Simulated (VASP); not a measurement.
# Si3Ge (R3m) in VASP: notebook

Si3Ge is run at these levels: PBE, r2SCAN; tasks: single point.

Program: VASP 6.6.1. These are calculated values, not measurements. Logs are shortened: lines on timing, memory, paths and dates and some standing lists are left out, and cuts for length are marked.

## Step 1: The cell of the first run

Symmetry: R3m, No. 160, trigonal system. The conventional cell has a = 3.885 Å, b = 3.885 Å, c = 19.023 Å, α = 90.00°, β = 90.00°, γ = 120.00°. Within 3.1 Å of Si (site symmetry 3m) lie 3 Si at 2.37 Å and 1 Ge at 2.40 Å. Within 3.1 Å of Si (site symmetry 3m) lie 1 Si at 2.35 Å and 3 Ge at 2.39 Å. Si (site symmetry 3m) has 4 Si at 2.35 to 2.37 Å within 3.1 Å. Ge (site symmetry 3m) has 4 Si at 2.39 to 2.40 Å within 3.2 Å.

## Step 2: Single point, PBE

The input, INCAR:

```
SYSTEM = Si3Ge
PREC = Accurate
ENCUT = 520
EDIFF = 1E-6
ISMEAR = 0
SIGMA = 0.01
LREAL = .False.
LASPH = .True.
NELM = 80
ALGO = Normal
ISIF = 2
LWAVE = .False.
LCHARG = .False.
GGA = PE
NBANDS = 21
```

The input, KPOINTS:

```
regular mesh
0
Gamma
  4 4 4
  0 0 0
```

The input, POSCAR:

```
Si3Ge
1.0
    1.9426527493      1.1215910878      6.3409676182
   -1.9426527493      1.1215910878      6.3409676182
    0.0000000000     -2.2431821755      6.3409676182
Si Ge
3 1
Direct
    1.0013363435      0.0013363435      0.0013363435
    0.4987055951      0.4987055951      0.4987055951
    0.3750071689      0.3750071689      0.3750071689
    0.8749508926      0.8749508926      0.8749508926
```

Potentials or basis: VASP PAW PBE potentials, release 64 (Si, Ge_d).

On the command line:

```sh
> cat potpaw_PBE.64/Si/POTCAR potpaw_PBE.64/Ge_d/POTCAR > POTCAR
> mpirun -np 1 vasp_std > vasp.out
```

OUTCAR:

```text
SYSTEM = Si3Ge
   PREC = Accurate
   ENCUT = 520
   EDIFF = 1E-6
   ISMEAR = 0
   LREAL = .False.
   LASPH = .True.
   NELM = 80
   ISIF = 2
   GGA = PE

 ion  position               nearest neighbor table
   1  0.001  0.001  0.001-   3 2.37   3 2.37   3 2.37   4 2.40
   2  0.499  0.499  0.499-   3 2.35   4 2.39   4 2.39   4 2.39
   3  0.375  0.375  0.375-   2 2.35   1 2.37   1 2.37   1 2.37
   4  0.875  0.875  0.875-   2 2.39   2 2.39   2 2.39   1 2.40

  LATTYP: Found a trigonal (rhomboedric) cell.
 ALAT       =     6.7260491083
 COS(alpha) =     0.8331599612

  Lattice vectors:

 A1 = (   1.9426527493,   1.1215910878,   6.3409676182)
 A2 = (  -1.9426527493,   1.1215910878,   6.3409676182)
 A3 = (   0.0000000000,  -2.2431821755,   6.3409676182)

Analysis of symmetry for initial positions (statically):
=====================================================================
 Subroutine PRICEL returns:
 Original cell was already a primitive cell.

 Routine SETGRP: Setting up the symmetry group for a
 trigonal (rhombohedral) supercell.

 Subroutine GETGRP returns: Found  6 space group operations
 (whereof  6 operations were pure point group operations)
 out of a pool of 12 trial point group operations.

The static configuration has the point symmetry C_3v.

Analysis of symmetry for dynamics (positions and initial velocities):
=====================================================================
 Subroutine PRICEL returns:
 Original cell was already a primitive cell.

 Routine SETGRP: Setting up the symmetry group for a
 trigonal (rhombohedral) supercell.

 Subroutine GETGRP returns: Found  6 space group operations
 (whereof  6 operations were pure point group operations)
 out of a pool of 12 trial point group operations.

The dynamic configuration has the point symmetry C_3v.

 Subroutine INISYM returns: Found  6 space group operations
 (whereof  6 operations are pure point group operations),
 and found     1 'primitive' translations

----------------------------------------------------------------------------------------

                                     Primitive cell

  volume of cell :      82.8966

  direct lattice vectors                    reciprocal lattice vectors
     1.942652749  1.121591088  6.340967618     0.257380018  0.148598423  0.052568213
    -1.942652749  1.121591088  6.340967618    -0.257380018  0.148598423  0.052568213
     0.000000000 -2.243182175  6.340967618     0.000000000 -0.297196846  0.052568213

  length of vectors
     6.726049108  6.726049108  6.726049108     0.301810175  0.301810175  0.301810175

  position of ions in fractional coordinates (direct lattice)
     0.001336344  0.001336344  0.001336344
     0.498705595  0.498705595  0.498705595
     0.375007169  0.375007169  0.375007169
     0.874950893  0.874950893  0.874950893

  ion indices of the primitive-cell ions
   primitive index   ion index
                 1           1
                 2           2
                 3           3
                 4           4

----------------------------------------------------------------------------------------

 KPOINTS: regular mesh

Automatic generation of k-mesh.
 Grid dimensions read from file:
 generate k-points for:    4    4    4

 Generating k-lattice:

  Cartesian coordinates                     Fractional coordinates (reciprocal lattice)
     0.064345005  0.037149606  0.013142053     0.250000000  0.000000000 -0.000000000
    -0.064345005  0.037149606  0.013142053     0.000000000  0.250000000 -0.000000000
     0.000000000 -0.074299211  0.013142053    -0.000000000 -0.000000000  0.250000000

  Length of vectors
     0.075452544  0.075452544  0.075452544

  Shift w.r.t. Gamma in fractional coordinates (k-lattice)
     0.000000000  0.000000000  0.000000000

 Subroutine IBZKPT returns following result:
 ===========================================

 Found     13 irreducible k-points:

 Following reciprocal coordinates:
            Coordinates               Weight
  0.000000  0.000000  0.000000      1.000000
  0.250000  0.000000  0.000000      6.000000
  0.500000  0.000000  0.000000      3.000000
  0.250000  0.250000  0.000000      6.000000
  0.500000  0.250000  0.000000     12.000000
 -0.250000  0.250000  0.000000      6.000000
  0.500000  0.500000  0.000000      3.000000
  0.250000  0.250000  0.250000      2.000000
  0.500000  0.250000  0.250000      6.000000
 -0.250000  0.250000  0.250000      6.000000
  0.500000  0.500000  0.250000      6.000000
 -0.250000  0.500000  0.250000      6.000000
  0.500000  0.500000  0.500000      1.000000
   k-points           NKPTS =     13   k-points in BZ     NKDIM =     13   number of bands    NBANDS=     21
   number of dos      NEDOS =    301   number of ions     NIONS =      4
   total plane-waves  NPLWV = 125000
   dimension x,y,z NGX =    50 NGY =   50 NGZ =   50
   dimension x,y,z NGXF=   100 NGYF=  100 NGZF=  100
   ions per type =               3   1
   NGX,Y,Z   is equivalent  to a cutoff of  12.36, 12.36, 12.36 a.u.
   NGXF,Y,Z  is equivalent  to a cutoff of  24.72, 24.72, 24.72 a.u.
 SYSTEM =  Si3Ge
   PREC   = accura    normal or accurate (medium, high low for compatibility)
   ISTART =      0    job   : 0-new  1-cont  2-samecut
   ICHARG =      2    charge: 1-file 2-atom 10-const
   ISPIN  =      1    spin polarized calculation?
   LNONCOLLINEAR =      F non collinear calculations
   LSORBIT =      F    spin-orbit coupling
   LASPH  =      T    aspherical Exc in radial PAW
   ENCUT  =  520.0 eV  38.22 Ry    6.18 a.u.  12.51 12.51 12.51*2*pi/ulx,y,z
   NELM   =     80;   NELMIN=  2; NELMDL= -5     # of ELM steps
   EDIFF  = 0.1E-05   stopping-criterion for ELM
   LREAL  =      F    real-space projection
   EDIFFG = 0.1E-04   stopping-criterion for IOM
   NSW    =      0    number of steps for IOM
   IBRION =     -1    ionic relax: 0-MD 1-quasi-New 2-CG
   NFREE  =      0    steps in history (QN), initial steepest desc. (CG)
   ISIF   =      2    stress and relaxation
   ISYM   =      2    0-nonsym 1-usesym 2-fastsym
   POTIM  = 0.5000    time-step for ionic-motion
   TEBEG  =    0.0;   TEEND  =   0.0 temperature during run
   PSTRESS=    0.0 pullay stress
   NELECT =      26.0000    total number of electrons
   NUPDOWN=      -1.0000    fix difference up-down
   EMIN   =  10.00;   EMAX   =-10.00  energy-range for DOS
   EFERMI =   0.00;   METHOD = LEGACY
   ISMEAR =     0;   SIGMA  =   0.01  broadening in eV -4-tet -1-fermi 0-gaus
   EFERMI_NEDOS =   21; number of points for ismear=-14 and -15
   IALGO  =     38    algorithm
   IMIX   =      4    mixing-type and parameters
     AMIX     =   0.40;   BMIX     =  1.00
     AMIX_MAG =   1.60;   BMIX_MAG =  1.00
  volume/ion in A,a.u.               =      20.72       139.85
  Fermi-wavevector in a.u.,A,eV,Ry     =   1.112296  2.101935 16.833166  1.237203
  Thomas-Fermi vector in A             =   2.248869
   LORBIT       =      0    0 simple, 1 ext, 2 COOP (PROOUT), +10 PAW based schemes
   GGA     = PE    functional components
   LHFCALC =     F    Hartree Fock is set to
   AEXX    =    0.0000 exact exchange contribution
   IVDW    =     0    specifies the selected vdW correction
   LEPSILON=     F    determine dielectric tensor
   LRPA    =     F    only Hartree local field effects (RPA)
 non-spin polarized calculation
 Gauss-broadening in eV      SIGMA  =   0.01
  energy-cutoff  :      520.00
  volume of cell :       82.90
 maximum number of plane-waves:      2243
   NGX = 25   NGY = 25   NGZ = 25

 number of electron      26.0000007 magnetization

 Free energy of the ion-electron system (eV)
  ---------------------------------------------------
  ext. energy  EPLUGINS =         0.00000000
  ---------------------------------------------------
  free energy    TOTEN  =       -20.52117525 eV

  energy without entropy =      -20.52117525  energy(sigma->0) =      -20.52117525

 E-fermi :   5.6880     XC(G=0):  -9.5302

 val. band max:        5.6155169943   @ k =   0.0000   0.0000   0.0000
 cond. band min:       6.1991189306   @ k =   0.5000   0.5000   0.0000
 fundamental gap:      0.5836019363
 Fermi energy:         5.6879878090

 k-point     1 :       0.0000    0.0000    0.0000
  band No.  band energies     occupation
      1     -18.6047      2.00000
      2     -18.5936      2.00000
      3     -18.5936      2.00000
      4     -18.5694      2.00000
      5     -18.5694      2.00000
      6      -6.5872      2.00000
[... 13 lines left out ...]
     20       9.0457      0.00000
     21      13.0726      0.00000

 k-point     2 :       0.2500    0.0000    0.0000
  band No.  band energies     occupation
      1     -18.6025      2.00000
      2     -18.5948      2.00000
      3     -18.5911      2.00000
      4     -18.5705      2.00000
      5     -18.5674      2.00000
      6      -5.8634      2.00000
[... 13 lines left out ...]
     20      11.1026      0.00000
     21      12.3797      0.00000

 k-point     3 :       0.5000    0.0000    0.0000
  band No.  band energies     occupation
      1     -18.6018      2.00000
      2     -18.5947      2.00000
      3     -18.5892      2.00000
      4     -18.5713      2.00000
      5     -18.5646      2.00000
      6      -4.1331      2.00000
[... 13 lines left out ...]
     20      11.2882      0.00000
     21      11.8738      0.00000
[... 193 lines left out ...]
 k-point    12 :      -0.2500    0.5000    0.2500
  band No.  band energies     occupation
      1     -18.5994      2.00000
      2     -18.5956      2.00000
      3     -18.5903      2.00000
      4     -18.5700      2.00000
      5     -18.5664      2.00000
      6      -4.1343      2.00000
[... 13 lines left out ...]
     20      11.5627      0.00000
     21      11.7545      0.00000

 k-point    13 :       0.5000    0.5000    0.5000
  band No.  band energies     occupation
      1     -18.6047      2.00000
      2     -18.5937      2.00000
      3     -18.5937      2.00000
      4     -18.5694      2.00000
      5     -18.5694      2.00000
      6      -5.9837      2.00000
[... 13 lines left out ...]
     20      11.8280      0.00000
     21      12.3780      0.00000

------------------------ aborting loop because EDIFF is reached ----------------------------------------

  FORCE on cell =-STRESS in cart. coord.  units (eV):
  Direction    XX          YY          ZZ          XY          YZ          ZX
  --------------------------------------------------------------------------------------
  -------------------------------------------------------------------------------------
  Total        1.2569983      1.2569983      0.4911986      0.0000000      0.0000000      0.0000000
  in kB       24.2945447     24.2945447      9.4936063      0.0000000      0.0000000      0.0000000
  external PRESSURE =      19.3608986 kB  Pullay stress =       0.0000000 kB

 VOLUME and BASIS-vectors are now :
 -----------------------------------------------------------------------------
  energy-cutoff  :      520.00
  volume of cell :       82.90
      direct lattice vectors                 reciprocal lattice vectors
     1.942652749  1.121591088  6.340967618     0.257380018  0.148598423  0.052568213
    -1.942652749  1.121591088  6.340967618    -0.257380018  0.148598423  0.052568213
     0.000000000 -2.243182175  6.340967618     0.000000000 -0.297196846  0.052568213

 POSITION                                       TOTAL-FORCE (eV/Angst)
 -----------------------------------------------------------------------------------
      0.00000      0.00000      0.02542         0.000000      0.000000      0.090543
      0.00000      0.00000      9.48683         0.000000     -0.000000     -0.071541
      0.00000      0.00000      7.13372         0.000000     -0.000000     -0.009155
      0.00000      0.00000     16.64411         0.000000     -0.000000     -0.009847
 -----------------------------------------------------------------------------------
    total drift:                               -0.000000      0.000000      0.000176

  FREE ENERGIE OF THE ION-ELECTRON SYSTEM (eV)
  ---------------------------------------------------
  free  energy   TOTEN  =       -20.5211752489 eV

  energy  without entropy=      -20.5211752489  energy(sigma->0) =      -20.52117525
```

It took 27 s on 1 thread of Intel Xeon 6975P-C (Granite Rapids), shared host; peak memory 0.33 GiB.

Results:

| Quantity | Value |
| --- | --- |
| Free energy | -20.5212 eV |
| Pressure | 1.9 GPa |
| Largest force | 0.091 eV/Å |
| Band gap on the k mesh | 0.58 eV, indirect (least direct gap 1.12 eV) |

Forces on the atoms (eV/Å):
```
Si   0.000  0.000  0.091
Si   0.000  0.000 -0.072
Si   0.000  0.000 -0.009
Ge   0.000  0.000 -0.010
```

Caveat: the k points lie up to 0.47 Å⁻¹ apart.

## Step 3: Single point, r2SCAN

POSCAR is that of step 2.

The input, INCAR.step1:

```
SYSTEM = Si3Ge
ALGO = Normal
EDIFF = 1E-4
ENCUT = 520
GGA = PE
ISMEAR = 0
LASPH = .True.
LCHARG = .False.
LREAL = .False.
LWAVE = .True.
NBANDS = 21
NELM = 80
PREC = Accurate
SIGMA = 0.01
```

The input, INCAR.step2:

```
SYSTEM = Si3Ge
ALGO = Normal
EDIFF = 1E-6
ENCUT = 520
ISIF = 2
ISMEAR = 0
ISTART = 1
LASPH = .True.
LCHARG = .False.
LMIXTAU = .True.
LREAL = .False.
LWAVE = .False.
METAGGA = R2SCAN
NBANDS = 21
NELM = 80
PREC = Accurate
SIGMA = 0.01
```

The input, KPOINTS:

```
k-points
0
Gamma
  4 4 4
  0 0 0
```

Potentials or basis: VASP PAW PBE potentials, release 64 (Si, Ge_d).

On the command line:

```sh
> cat potpaw_PBE.64/Si/POTCAR potpaw_PBE.64/Ge_d/POTCAR > POTCAR
> cp INCAR.step1 INCAR
> mpirun -np 1 vasp_std > vasp.out
> cp INCAR.step2 INCAR
> mpirun -np 1 vasp_std > vasp.out
```

Wall time 1.7 min (1 thread of Intel Xeon 6975P-C (Granite Rapids), shared host); peak memory 0.37 GiB.

It converged, with:

```
Free energy            : -39.9690 eV
Pressure               : 0.1 GPa
Largest force          : 0.037 eV/Å
Band gap on the k mesh : 0.80 eV, indirect (least direct gap 1.45 eV)
```

Forces on the atoms (eV/Å):
```
Si   0.000  0.000  0.037
Si   0.000  0.000 -0.015
Si   0.000  0.000 -0.009
Ge   0.000  0.000 -0.013
```

Stress tensor (GPa, compression positive):
```
 0.54  0.00  0.00
 0.00  0.54  0.00
 0.00  0.00 -0.86
```

Levels at points of the mesh, in eV from the valence-band top:
```csv
k point,band 10,band 11,band 12,band 13,band 14,band 15,band 16,band 17
"(0.00, 0.00, 0.00)",-1.38,-0.02,0.00,0.00,1.45,2.67,2.67,2.75
"(0.50, 0.00, 0.00)",-3.78,-3.70,-2.50,-2.31,1.53,1.94,4.67,4.96
"(0.50, 0.50, 0.00)",-3.10,-3.09,-1.35,-1.34,0.80,0.97,1.58,3.65
"(0.50, 0.50, 0.50)",-1.03,-1.03,-0.71,-0.71,1.98,2.03,3.53,3.53
```

Caveat: the k points lie up to 0.47 Å⁻¹ apart; the PAW data sets were made with another functional, which shifts forces and pressure a little.

## Step 4: Single point, PBE

The input, INCAR:

```
ALGO = Normal ; EDIFF = 1E-6
ENCUT = 520 ; GGA = PE
ISIF = 2 ; ISMEAR = 0
LASPH = T ; LCHARG = F
LREAL = F ; LWAVE = F
NBANDS = 21 ; NELM = 80
PREC = Accurate ; SIGMA = 0.01
```

The input, KPOINTS:

```
k-points
0
Gamma
  6 6 6
```

POSCAR is that of step 3.

On the command line:

```sh
> cat potpaw_PBE.64/Si/POTCAR potpaw_PBE.64/Ge_d/POTCAR > POTCAR
> mpirun -np 1 vasp_std > vasp.out
```

It took 53 s on 1 thread of Intel Xeon 6975P-C (Granite Rapids), shared host; peak memory 0.35 GiB.

Results (log left out):

| Quantity | Value |
| --- | --- |
| Free energy | -20.6960 eV |
| Pressure | 1.8 GPa |
| Largest force | 0.077 eV/Å |
| Band gap on the k mesh | 0.59 eV, indirect (least direct gap 1.13 eV) |

Forces on the atoms (eV/Å):
```
Si   0.000  0.000  0.077
Si   0.000  0.000 -0.072
Si   0.000  0.000 -0.006
Ge   0.000  0.000  0.001
```

Stress tensor (GPa, compression positive):
```
1.84 0.00 0.00
0.00 1.84 0.00
0.00 0.00 1.64
```

Levels at points of the mesh, in eV from the valence-band top:
| k point | band 10 | band 11 | band 12 | band 13 | band 14 | band 15 | band 16 | band 17 |
| --- | --- | --- | --- | --- | --- | --- | --- | --- |
| (0.00, 0.00, 0.00) | -1.30 | -0.03 | 0.00 | 0.00 | 1.13 | 2.46 | 2.49 | 2.49 |
| (0.50, 0.00, 0.00) | -3.64 | -3.56 | -2.37 | -2.19 | 1.30 | 1.69 | 4.32 | 4.59 |
| (0.50, 0.50, 0.00) | -2.94 | -2.93 | -1.27 | -1.27 | 0.59 | 0.76 | 1.27 | 3.41 |
| (0.50, 0.50, 0.50) | -0.98 | -0.98 | -0.66 | -0.66 | 1.65 | 1.71 | 3.29 | 3.29 |

A k mesh can miss the band edges. PBE gaps usually lie below the measured ones, often by a third to a half.

## Step 5: The runs side by side

```tsv
level	k mesh	gap on the mesh (eV)	pressure (GPa)	largest force (eV/Å)
PBE	4 × 4 × 4	0.58	1.9	0.09
r2SCAN	4 × 4 × 4	0.80	0.1	0.04
PBE	6 × 6 × 6	0.59	1.8	0.08
```

Alike in all rows: task single point; potentials or basis VASP PAW PBE potentials, release 64 (Si, Ge_d); no spin polarisation; cell as given; cutoff (eV) 520; smearing gaussian 0.01 eV.

Caveats: some runs use coarse meshes; the PAW data sets were made with another functional, which shifts forces and pressure a little (some runs).

Total energies depend on the potentials used, so only differences within one code and one set of settings carry meaning.
